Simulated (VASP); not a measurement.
# Cu36Si (a cell with a defect) in VASP: further runs, part 2 of 2

VASP 6.6.1. The steps go on from the part before.

## Step 3: Single point, PBE

Input file INCAR:

```
SYSTEM = Cu36Si
PREC     = Accurate       ! precision mode
ENCUT    = 520            ! plane-wave cutoff, eV
EDIFF    = 1E-7           ! SCF threshold, eV
ISMEAR   = 1              ! smearing method
SIGMA    = 0.1            ! smearing width, eV
LREAL    = Auto         
LASPH    = .True.         ! aspherical terms in the spheres
NELM     = 100            ! most SCF steps
ALGO     = Normal         ! electronic algorithm
ISIF     = 2              ! what is computed and relaxed
LWAVE    = .False.        ! write WAVECAR
LCHARG   = .False.        ! write CHGCAR
GGA      = PE             ! functional
NBANDS   = 224            ! bands
LUSENCCL = .False.
```

Input file KPOINTS:

```
Automatic mesh
0
Gamma
  3 3 2
  0 0 0
```

Input file POSCAR:

```
Cu36Si
1.0
    0.0000000000      5.4455251000      5.4455251000
    5.4455251000      0.0000000000      5.4455251000
    7.2607001300      7.2607001300      0.0000000000
Cu Si
36 1
Direct
    0.0012873873     -0.0010216646     -0.0008537056
   -0.0189312322      0.0035222499      0.2486568055
   -0.0544155053      0.0100937924      0.5385016500
    0.0135487393      0.0027595135      0.7442959912
   -0.0112163655      0.3316229320      0.0049931824
    0.0083620035      0.3168029654      0.2538356449
   -0.0056077237      0.3381901591      0.5008252558
   -0.0090412768      0.3345656234      0.7531392844
   -0.0072884615      0.6618359908      0.0077657112
   -0.0067470077      0.6624116010      0.2509530717
   -0.0018775967      0.6669756237      0.5035450349
   -0.0072701896      0.6617466514      0.7622045947
    0.3250762723     -0.0059992378      0.0140611784
    0.4116713189      0.0809171736      0.1691987657
    0.3283962459     -0.0024932398      0.4864371117
    0.3279885718     -0.0030584746      0.7526633661
    0.3200932817      0.3748139918     -0.0292225262
    0.3255851304      0.3474331612      0.2544835852
    0.3266483888      0.3209242392      0.5072722925
    0.3221686555      0.3098409187      0.7652231053
    0.3298711267      0.6704401197     -0.0008943352
    0.3346691029      0.6499953512      0.2485913159
    0.3411244032      0.6144339505      0.5385707205
    0.3337241068      0.6826502370      0.7442375946
    0.7056193718     -0.0107995095     -0.0291502192
    0.6781947438     -0.0052449487      0.2545711112
    0.6520683377     -0.0044415368      0.5072691936
    0.6409554517     -0.0088336752      0.7651665680
    0.6561347959      0.3251852608      0.0044413761
    0.6632726750      0.3322309542      0.2541202593
    0.6627675814      0.3317175969      0.4991807174
    0.6631492709      0.3322551943      0.7439034671
    0.6626501455      0.6577718281      0.0049312049
    0.6477496541      0.6774410056      0.2538186355
    0.6690734930      0.6635171877      0.5008165101
    0.6655380213      0.6599811651      0.7531122209
    0.2245828414      0.8933897853      0.3553018929
```

Potentials or basis: VASP PAW PBE potentials, release 64 (Cu, Si).

Started as:

```bash
> cat potpaw_PBE.64/Cu/POTCAR potpaw_PBE.64/Si/POTCAR > POTCAR
> mpirun -np 1 vasp_std > vasp.out
```

OUTCAR:

```text
SYSTEM = Cu36Si
   PREC = Accurate
   ENCUT = 520
   EDIFF = 1E-7
   ISMEAR = 1
   LREAL = Auto
   LASPH = .True.
   NELM = 100
   ISIF = 2
   GGA = PE

 ion  position               nearest neighbor table
   1  0.001  0.999  0.999-  25 2.48   2 2.50  16 2.52  21 2.53   5 2.54  13 2.55   8 2.56   4 2.56
                            26 2.56   9 2.59  29 2.59  10 2.59
   2  0.981  0.004  0.249-  37 2.23  26 2.34  30 2.49   1 2.50   5 2.52  13 2.54   6 2.55  10 2.57
                            27 2.60  11 2.61  22 2.72
   3  0.946  0.010  0.539-  37 2.16  28 2.34  31 2.35   4 2.39  27 2.50  12 2.51   7 2.55  11 2.65
                            15 2.68   6 2.68
[... 2476 lines left out ...]
  in kB       83.4893338     83.4084972     79.1035815      7.4656459    -12.9905020    -12.8815757
  external PRESSURE =      82.0004708 kB  Pullay stress =       0.0000000 kB

 VOLUME and BASIS-vectors are now :
 -----------------------------------------------------------------------------
  energy-cutoff  :      520.00
  volume of cell :      430.61
      direct lattice vectors                 reciprocal lattice vectors
     0.000000000  5.445525100  5.445525100    -0.091818510  0.091818510  0.091818510
     5.445525100  0.000000000  5.445525100     0.091818510 -0.091818510  0.091818510
     7.260700130  7.260700130  0.000000000     0.068863882  0.068863882 -0.068863882

 POSITION                                       TOTAL-FORCE (eV/Angst)
 -----------------------------------------------------------------------------------
     12.69446      7.26151      5.44697         0.000394      0.000328     -0.001284
      1.82460      7.14786      5.36162         0.004506     -0.010715     -0.005050
      3.96487      9.05910      5.20417         0.005746     -0.002413     -0.006429
      5.41914      5.47789      0.08881         0.000737     -0.002550     -0.000793
      1.84212      5.42070      7.19031        -0.001861      0.000680     -0.000516
      3.56818      1.88856      1.77069        -0.000080      0.001108     -0.000031
[... 29 lines left out ...]
      9.06207      9.09233      7.21815        -0.001665      0.002237      0.002314
      7.44472      3.80271      6.08795         0.005947      0.008225      0.007929
 -----------------------------------------------------------------------------------
    total drift:                               -0.002862      0.003134     -0.002740

  FREE ENERGIE OF THE ION-ELECTRON SYSTEM (eV)
  ---------------------------------------------------
  free  energy   TOTEN  =      -136.8142077735 eV

  energy  without entropy=     -136.8107459794  energy(sigma->0) =     -136.81305384
```

OSZICAR:

```text
N       E                     dE             d eps       ncg     rms          rms(c)
DAV:   1     0.473147031526E+04    0.47315E+04   -0.15957E+05  4480   0.319E+03
DAV:   2     0.788889481909E+03   -0.39426E+04   -0.38560E+04  4480   0.741E+02
[... 16 lines left out ...]
DAV:  19    -0.136814208814E+03    0.67962E-06   -0.25753E-05  4704   0.654E-02    0.110E-02
DAV:  20    -0.136814209400E+03   -0.58619E-06   -0.37637E-06  5912   0.162E-02    0.779E-03
DAV:  21    -0.136814208452E+03    0.94762E-06   -0.19972E-06  4728   0.134E-02    0.440E-03
DAV:  22    -0.136814207943E+03    0.50946E-06   -0.18983E-06  4584   0.127E-02    0.131E-03
DAV:  23    -0.136814207749E+03    0.19390E-06   -0.68857E-07  4184   0.698E-03    0.714E-04
DAV:  24    -0.136814207774E+03   -0.24716E-07   -0.71012E-08  2456   0.313E-03
   1 F= -.13681421E+03 E0= -.13681305E+03  d E =-.346179E-02
```

stdout:

```text
Offloading initialized ...    1 GPUs detected
 POSCAR found type information on POSCAR CuSi
 POSCAR found :  2 types and      37 ions
 scaLAPACK will be used selectively (only on CPU)
 LDA part: xc-table for (Slater+PW92), standard interpolation
 POSCAR, INCAR and KPOINTS ok, starting setup
 FFT: planning ... GRIDC
 FFT: planning ... GRID_SOFT
 FFT: planning ... GRID
 WAVECAR not read
 entering main loop
```

Wall time 10 min (1 × NVIDIA H100 80GB with 1 thread of AMD EPYC 7R13 (Zen 3), shared host); peak memory 2 GiB.

Results:

* Free energy: -136.8142 eV
* Pressure: 8.2 GPa
* Largest force: 0.013 eV/Å
* Band gap on the k mesh: zero (bands 200 and 201 overlap by 0.45 eV)

Forces in eV/Å, atoms in the order of the input:
```
Cu   0.000  0.000 -0.001
Cu   0.005 -0.011 -0.005
Cu   0.006 -0.002 -0.006
Cu   0.001 -0.003 -0.001
Cu  -0.002  0.001 -0.001
Cu   0.000  0.001  0.000
Cu  -0.002  0.002  0.001
Cu   0.001 -0.002  0.002
Cu   0.000  0.001 -0.003
Cu   0.001  0.002 -0.003
Cu   0.001 -0.001 -0.002
Cu  -0.002 -0.001  0.003
Cu   0.001 -0.001  0.000
Cu  -0.006 -0.005  0.010
Cu   0.000  0.000  0.005
Cu   0.000 -0.003  0.002
Cu  -0.001  0.007 -0.001
Cu  -0.001  0.001  0.000
Cu  -0.001 -0.001  0.000
Cu   0.001 -0.002  0.003
Cu  -0.001  0.001 -0.003
Cu  -0.007  0.002 -0.006
Cu  -0.002  0.005 -0.007
Cu  -0.001  0.000 -0.002
Cu   0.004 -0.001 -0.001
Cu  -0.003 -0.002  0.004
Cu   0.001 -0.002  0.000
Cu   0.000  0.001  0.002
Cu   0.001  0.000  0.003
Cu  -0.001 -0.002 -0.003
Cu   0.002  0.002  0.002
Cu   0.000  0.001 -0.003
Cu   0.002  0.000 -0.001
Cu   0.002 -0.001 -0.001
Cu  -0.001  0.000  0.001
Cu  -0.002  0.002  0.002
Si   0.006  0.008  0.008
```

Levels at points of the mesh, in eV from the Fermi level:
```tsv
k point	band 198	band 199	band 200	band 201	band 202	band 203
(0.00, 0.00, 0.00)	-0.62	-0.14	0.24	0.78	0.84	0.86
(0.00, 0.00, 0.50)	-1.13	-1.12	-1.07	-0.18	-0.10	1.18
```

Caveat: the k points lie up to 0.37 Å⁻¹ apart.

## Step 4: Single point, PBE

Input file INCAR:

```
SYSTEM = Cu36Si
ALGO = Normal ; EDIFF = 1E-6
ENCUT = 520 ; GGA = PE
ISIF = 2 ; ISMEAR = 1
LASPH = .TRUE. ; LCHARG = .TRUE.
LELF = .TRUE. ; LREAL = Auto
LUSENCCL = .FALSE. ; LVHAR = .TRUE.
LWAVE = .FALSE. ; NBANDS = 224
NELM = 80 ; PREC = Accurate
SIGMA = 0.1
```

Input file KPOINTS:

```
k-points
0
G
  4 4 3
  0 0 0
```

Input file POSCAR:

```
Cu36Si
1.0
    0.0000000000      5.4455251000      5.4455251000
    5.4455251000      0.0000000000      5.4455251000
    7.2607001300      7.2607001300      0.0000000000
Cu Si
36 1
Direct
   -0.0100136900     -0.0086062100      0.0043978200
   -0.0029302200     -0.0015491800      0.2540996100
   -0.0034369400     -0.0020216400      0.4992136700
   -0.0030134400     -0.0015910100      0.7439726600
   -0.0035747300      0.3240120000      0.0049465400
   -0.0184980200      0.3436259900      0.2538784400
    0.0028983100      0.3296960200      0.5008170400
   -0.0006713900      0.3261926300      0.7531240000
    0.0395779200      0.6553318500     -0.0291897800
    0.0121619400      0.6608906300      0.2544890000
   -0.0141773100      0.6618316000      0.5072516000
   -0.0252905600      0.6573859400      0.7651958900
    0.3226048200     -0.0021803300      0.0049544600
    0.3422489900     -0.0171203400      0.2538817700
    0.3282942000      0.0042779700      0.5008260900
    0.3247744100      0.0007268600      0.7531298600
    0.3265331500      0.3279404400      0.0078138400
    0.3271503000      0.3285229900      0.2509996000
    0.3318483000      0.3332503600      0.5035539600
    0.3265518800      0.3279336800      0.7621990400
    0.3351604900      0.6651277300     -0.0008921400
    0.3148852900      0.6697722100      0.2486520100
    0.2793111400      0.6762312500      0.5384847700
    0.3474059900      0.6689113900      0.7442324100
    0.6539173000      0.0409588100     -0.0291508500
    0.6594993600      0.0135137800      0.2545023900
    0.6604152600     -0.0127673900      0.5072700100
    0.6559574300     -0.0239062200      0.7652256400
    0.6637234800      0.3365479400     -0.0008811800
    0.6683892500      0.3162513400      0.2486463400
    0.6748331000      0.2807076900      0.5385406300
    0.6675033200      0.3488005500      0.7442708100
    0.6588392900      0.6602397100      0.0140403000
    0.7456312400      0.7469747900      0.1691626000
    0.6622987500      0.6636765000      0.4863922500
    0.6617862000      0.6631879100      0.7526316900
    0.5583680800      0.5596947600      0.3553053000
```

Started as:

```bash
> cat potpaw_PBE.64/Cu/POTCAR potpaw_PBE.64/Si/POTCAR > POTCAR
> mpirun -np 1 vasp_std > vasp.out
```

Wall time 17 min (1 × NVIDIA H100 80GB with 1 thread of AMD EPYC 7R13 (Zen 3), shared host); peak memory 2.6 GiB.

The run converged. Its results:

- Free energy: -136.8031 eV
- Pressure: 8.4 GPa
- Largest force: 0.059 eV/Å
- Band gap on the k mesh: zero (bands 200 and 201 overlap by 0.78 eV)

Forces on the atoms (eV/Å):
```
Cu  -0.018 -0.018  0.015
Cu   0.017  0.017  0.004
Cu  -0.039 -0.038  0.006
Cu   0.005  0.005 -0.018
Cu   0.002 -0.038  0.017
Cu   0.001  0.010  0.005
Cu   0.052  0.000  0.002
Cu  -0.016  0.024 -0.004
Cu  -0.003 -0.005  0.003
Cu  -0.009  0.014 -0.014
Cu   0.007 -0.026 -0.004
Cu  -0.010 -0.003 -0.006
Cu  -0.038  0.003  0.017
Cu   0.010  0.000  0.006
Cu   0.000  0.052  0.002
Cu   0.024 -0.016 -0.004
Cu   0.013  0.013  0.008
Cu  -0.020 -0.020 -0.010
Cu   0.016  0.016 -0.010
Cu   0.033  0.032  0.008
Cu  -0.008  0.025  0.006
Cu  -0.026 -0.023  0.013
Cu   0.026  0.027 -0.026
Cu  -0.012  0.002  0.001
Cu  -0.005 -0.004  0.003
Cu   0.014 -0.009 -0.013
Cu  -0.027  0.006 -0.004
Cu  -0.003 -0.010 -0.006
Cu   0.026 -0.008  0.007
Cu  -0.023 -0.027  0.013
Cu   0.027  0.025 -0.027
Cu   0.002 -0.012  0.001
Cu  -0.002 -0.002 -0.013
Cu  -0.041 -0.041  0.010
Cu   0.011  0.011  0.013
Cu   0.002  0.002  0.001
Si   0.015  0.015 -0.002
```

Stress tensor (GPa, compression positive):
```
 8.45 -0.27 -0.84
-0.27  8.45 -0.84
-0.84 -0.84  8.25
```

Levels at points of the mesh, in eV from the Fermi level:
| k point | band 197 | band 198 | band 199 | band 200 | band 201 | band 202 | band 203 | band 204 |
| --- | --- | --- | --- | --- | --- | --- | --- | --- |
| (0.00, 0.00, 0.00) | -0.74 | -0.61 | -0.14 | 0.23 | 0.78 | 0.84 | 0.86 | 1.03 |
| (0.50, 0.00, 0.00) | -0.35 | -0.09 | -0.01 | 0.05 | 0.15 | 0.20 | 0.32 | 0.51 |
| (0.00, 0.50, 0.00) | -0.35 | -0.09 | -0.01 | 0.05 | 0.15 | 0.20 | 0.32 | 0.51 |
| (0.50, 0.50, 0.00) | -0.60 | -0.49 | -0.47 | -0.10 | 0.09 | 0.22 | 0.23 | 0.49 |

## Step 5: Overview

```tsv
cell	k mesh	gap on the mesh (eV)	pressure (GPa)	largest force (eV/Å)
as given, atomic positions A	3 × 3 × 2	none	8.4	0.02
as given, atomic positions B	3 × 3 × 2	none	8.2	0.01
as given, atomic positions A	4 × 4 × 3	none	8.4	0.06
```

Alike in all rows: task single point; level PBE; potentials or basis VASP PAW PBE potentials, release 64 (Cu, Si); no spin polarisation; cutoff (eV) 520; smearing methfessel-paxton 0.1 eV.

Caveats: some runs use coarse meshes.

Total energies depend on the potentials used, so only differences within one code and one set of settings carry meaning.
